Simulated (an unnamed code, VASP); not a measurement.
## Si in VASP and in the unnamed code

File INCAR:

```
SYSTEM = Si
ALGO     = Normal         ! electronic algorithm
EDIFF    = 1E-6           ! SCF threshold, eV
ENCUT    = 500            ! plane-wave cutoff, eV
GGA      = PS             ! functional
GGA_COMPAT= .FALSE.      
ISIF     = 2              ! what is computed and relaxed
ISMEAR   = 0              ! smearing method
LASPH    = .TRUE.         ! aspherical terms in the spheres
LCHARG   = .FALSE.        ! write CHGCAR
LREAL    = .FALSE.        ! projectors in reciprocal space
LWAVE    = .FALSE.        ! write WAVECAR
NBANDS   = 11             ! bands
NELM     = 120            ! most SCF steps
PREC     = Accurate       ! precision mode
SIGMA    = 0.01           ! smearing width, eV
```

File KPOINTS:

```
k-points
0
G
  10 10 10
  0 0 0
```

File POSCAR:

```
Si
1.0
    0.0212661504      2.7108303687      2.6895642183
    2.7108303687      0.0212661504      2.6895642183
    2.7320965191      2.7320965191      0.0000000000
Si
2
Direct
    0.0011214844      0.0011214844     -0.0011214844
    0.2488785156      0.2488785156      0.2511214844
```

Input for the unnamed code:

```yaml
crystal:
  lattice:
    - [0.0212661498, 2.7108303691, 2.6895642193]
    - [2.7108303691, 0.0212661498, 2.6895642193]
    - [2.7320965189, 2.7320965189, 0.0]
  atoms:
    - { symbol: Si, position: [0.0011214844, 0.0011214844, -0.0011214844] }
    - { symbol: Si, position: [0.2488785156, 0.2488785156, 0.2511214844] }
basis:
  ecutwfc: 600.0
kpoints:
  mp_grid: { grid: [10, 10, 10] }
  band_path:
    path:
      - [0.0, 0.0, 0.0]
      - [0.0, 0.0, 0.0]
      - [0.0, 0.0, 0.0]
      - [0.0, 0.0, 0.0]
      - [0.0, 0.0, 0.0]
      - [0.0, 0.0, 0.0]
      - [0.0, 0.0, 0.0]
      - [0.0, 0.0, 0.0]
      - [0.0, 0.0, 0.0]
      - [0.0, 0.0, 0.0]
      - [0.0, 0.0, 0.0]
      - [0.0, 0.0, 0.0]
      - [0.0, 0.0, 0.0]
      - [0.0, 0.0, 0.0]
      - [0.0, 0.0, 0.0]
      - [0.0, 0.0, 0.0]
      - [0.0, 0.0, 0.0]
      - [0.0, 0.0, 0.0]
      - [0.0, 0.0, 0.0]
      - [0.0, 0.0, 0.0]
      - [0.0, 0.0, 0.0]
      - [0.0, 0.0, 0.0]
      - [0.0, 0.0, 0.0]
      - [0.0, 0.0, 0.0]
      - [0.0, 0.0, 0.0]
      - [0.0, 0.0, 0.0]
      - [0.3, 0.3, 0.0]
      - [0.3166666667, 0.3166666667, 0.0]
      - [0.3333333333, 0.3333333333, 0.0]
      - [0.35, 0.35, 0.0]
      - [0.3666666667, 0.3666666667, 0.0]
      - [0.3833333333, 0.3833333333, 0.0]
      - [0.4, 0.4, 0.0]
      - [0.4166666667, 0.4166666667, 0.0]
      - [0.4333333333, 0.4333333333, 0.0]
      - [0.45, 0.45, 0.0]
      - [0.4666666667, 0.4666666667, 0.0]
      - [0.4833333333, 0.4833333333, 0.0]
      - [0.5, 0.5, 0.0]
      - [0.0, 0.3, 0.3]
      - [0.0, 0.3166666667, 0.3166666667]
      - [0.0, 0.3333333333, 0.3333333333]
      - [0.0, 0.35, 0.35]
      - [0.0, 0.3666666667, 0.3666666667]
      - [0.0, 0.3833333333, 0.3833333333]
      - [0.0, 0.4, 0.4]
      - [0.0, 0.4166666667, 0.4166666667]
      - [0.0, 0.4333333333, 0.4333333333]
      - [0.0, 0.45, 0.45]
      - [0.0, 0.4666666667, 0.4666666667]
      - [0.0, 0.4833333333, 0.4833333333]
      - [0.0, 0.5, 0.5]
      - [0.5, 0.5, 0.5]
      - [0.5, 0.5, 0.5]
      - [0.5, 0.5, 0.5]
      - [0.5, 0.5, 0.5]
      - [0.5, 0.5, 0.5]
      - [0.5, 0.5, 0.5]
      - [0.5, 0.5, 0.5]
      - [0.5, 0.5, 0.5]
      - [0.5, 0.5, 0.5]
      - [0.5, 0.5, 0.5]
      - [0.5, 0.5, 0.5]
      - [0.5, 0.5, 0.5]
      - [0.5, 0.5, 0.5]
      - [0.0, 0.5, 0.0]
      - [0.0, 0.5, 0.0]
      - [0.0, 0.5, 0.0]
      - [0.0, 0.5, 0.0]
      - [0.0, 0.5, 0.0]
      - [0.0, 0.5, 0.0]
      - [0.0, 0.5, 0.0]
      - [0.0, 0.5, 0.0]
      - [0.0, 0.5, 0.0]
      - [0.0, 0.5, 0.0]
      - [0.0, 0.5, 0.0]
      - [0.0, 0.5, 0.0]
      - [0.0, 0.5, 0.0]
    npoints: 1
hamiltonian:
  xc: pbesol
  pseudopotentials: { kind: paw, paw: { folder: soft_1 } }
scf:
  occupations: { method: fixed }
  n_extra_bands: 5
output:
  eigenvalues: true
```

Alike in both runs: task single point; functional PBEsol; k mesh 10 × 10 × 10; no spin polarisation.

```csv
,VASP,unnamed code
version,VASP 6.6.1,unnamed code
potentials or method,"VASP PAW PBE potentials, release 64 (Si)","scalar-relativistic, plane waves, PAW"
plane-wave cutoff (eV),500,600
occupations,"gaussian, width 0.01 eV",fixed
valence electrons in the cell,8,8
```

VASP gave:

```
gap on the k mesh at the Fermi level (eV) : 0.32
least direct gap on the mesh (eV)         : 2.39
```

Question: Which values does the unnamed code return?

Answer: gap on the k mesh at the Fermi level (eV): 0.33; least direct gap on the mesh (eV): 2.39.

VASP's potentials were made for PBE, not for PBEsol, and the unnamed code warns of the same on its side.

How long it took:

|  | VASP | unnamed code |
| --- | --- | --- |
| wall time | not given | 2.3 s |
| run on | 1 core | 4 threads |
| processor | Intel Xeon 8259CL | AMD EPYC 7R43 (Zen 3) |
| launch command | `mpirun -np 1 vasp_std > vasp.out` | `dft run input.yaml --threads 4 --pin off --max-ram 10240MiB --backend cpu --events-out ev --progress --plain --runs-dir out` |

Each run was timed once on a host shared with other jobs, which can slow it. A time includes anything else that the run computed. The unnamed code was a development build.
